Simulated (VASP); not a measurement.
Write the native input for VASP 6.6.1 that does the following.

```yaml
Task: single point
Functional: PBE
Potentials_or_basis: VASP PAW PBE potentials, release 64 (Te)
Cutoff: 500 eV
k_mesh: 3 × 3 × 3
Occupations: gaussian, width 0.1 eV
Spin: no spin polarisation
Dipole_correction: no
Further_INCAR_settings: ALGO = Normal; EDIFF = 1e-06; NBANDS = 62; ISYM = 0
```

The structure of Te lies in POSCAR:

```
Te
1.0
    0.0000000000      5.3252579720      6.7638148155
   -4.6118086854     -2.6626289859      6.7638148156
    4.6118086854     -2.6626289859      6.7638148156
Te
16
Direct
    0.1250000000      0.1250000000      0.1250000000
    0.1250000000      0.6250000000      0.1250000000
    0.1250000000      0.1250000000      0.6250000000
    0.6250000000      0.1250000000      0.1250000000
    0.3750000000      0.3750000000      0.3750000000
    0.1250000000      0.6250000000      0.6250000000
    0.6250000000      0.6250000000      0.1250000000
    0.3750000000      0.8750000000      0.3750000000
    0.6250000000      0.1250000000      0.6250000000
    0.3750000000      0.3750000000      0.8750000000
    0.8750000000      0.3750000000      0.3750000000
    0.6250000000      0.6250000000      0.6250000000
    0.3750000000      0.8750000000      0.8750000000
    0.8750000000      0.8750000000      0.3750000000
    0.8750000000      0.3750000000      0.8750000000
    0.8750000000      0.8750000000      0.8750000000
```

These files were run (other wordings do the same):

INCAR

```
SYSTEM = Te
PREC = Accurate
ENCUT = 500
EDIFF = 1E-6
ISMEAR = 0
SIGMA = 0.1
LREAL = .FALSE.
LASPH = .TRUE.
NELM = 120
ALGO = Normal
ISIF = 2
LWAVE = .FALSE.
LCHARG = .FALSE.
GGA = PE
NBANDS = 62
ISYM = 0
GGA_COMPAT = .FALSE.
```

KPOINTS

```
Automatic mesh
0
G
  3 3 3
  0 0 0
```

Potentials or basis: VASP PAW PBE potentials, release 64 (Te).

Run with:

```bash
$ cat potpaw_PBE.64/Te/POTCAR > POTCAR
$ mpirun -np 1 vasp_std > vasp.out
```

Results of the run:

* Pressure: 2.5 GPa
* Band gap on the k mesh: zero (bands 48 and 49 overlap by 1.55 eV)

Caveat: spin-orbit coupling is left out, which moves the levels of the heavy elements.

Run time: 8.4 min on 1 thread of AMD EPYC 7R43 64-Core Processor (Zen 3), on a shared host, peak memory 0.62 GiB.
